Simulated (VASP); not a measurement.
Set up this calculation in VASP 6.6.1, as the native input.

```
Task                   : single point
Functional             : PBE
Potentials or basis    : VASP PAW PBE potentials, release 64 (B, As)
Cutoff                 : 500 eV
k mesh                 : 3 × 3 × 3
Occupations            : gaussian, width 0.2 eV
Spin                   : no spin polarisation
Dipole correction      : no
Further INCAR settings : ALGO = Normal; EDIFF = 1e-06; NBANDS = 27
```

The structure of B3As5 lies in POSCAR:

```
B3As5
1.0
    3.9001031495      2.2517256054      5.6783118688
   -3.9001031495      2.2517256054      5.6783118688
    0.0000000000     -4.5034512042      5.6783118714
B As
3 5
Direct
    0.4404697717      0.1679837720      0.4404697717
    0.4404697717      0.4404697717      0.1679837720
    0.1679837720      0.4404697717      0.4404697717
    0.2529583213      0.7167156133      0.2529583213
    0.2529583213      0.2529583213      0.7167156133
    0.7167156133      0.2529583213      0.2529583213
    0.2539702242      0.2539702242      0.2539702242
    0.4887492744      0.4887492744      0.4887492744
```

The cell was generated, and may not be a known phase.

The input as run:

INCAR

```
  PREC = Accurate
  ENCUT = 500
  EDIFF = 1E-6
  ISMEAR = 0
  SIGMA = 0.2
  LREAL = False
  LASPH = True
  NELM = 120
  ALGO = Normal
  ISIF = 2
  LWAVE = False
  LCHARG = False
  GGA = PE
  NBANDS = 27
  GGA_COMPAT = False
```

KPOINTS

```
Automatic mesh
0
Gamma
  3 3 3
```

Potentials or basis: VASP PAW PBE potentials, release 64 (B, As).

Run with:

```console
$ cat potpaw_PBE.64/B/POTCAR potpaw_PBE.64/As/POTCAR > POTCAR
$ mpirun -np 1 vasp_std > vasp.out
```

Results of the run:

```json
{
  "Pressure": "0.4 GPa",
  "Largest force": "0.139 eV/Å",
  "Band gap on the k mesh": "1.59 eV"
}
```

It took 94 s on 1 thread of Intel(R) Xeon(R) Processor (Emerald Rapids), with other jobs on the host, peak memory 0.4 GiB.
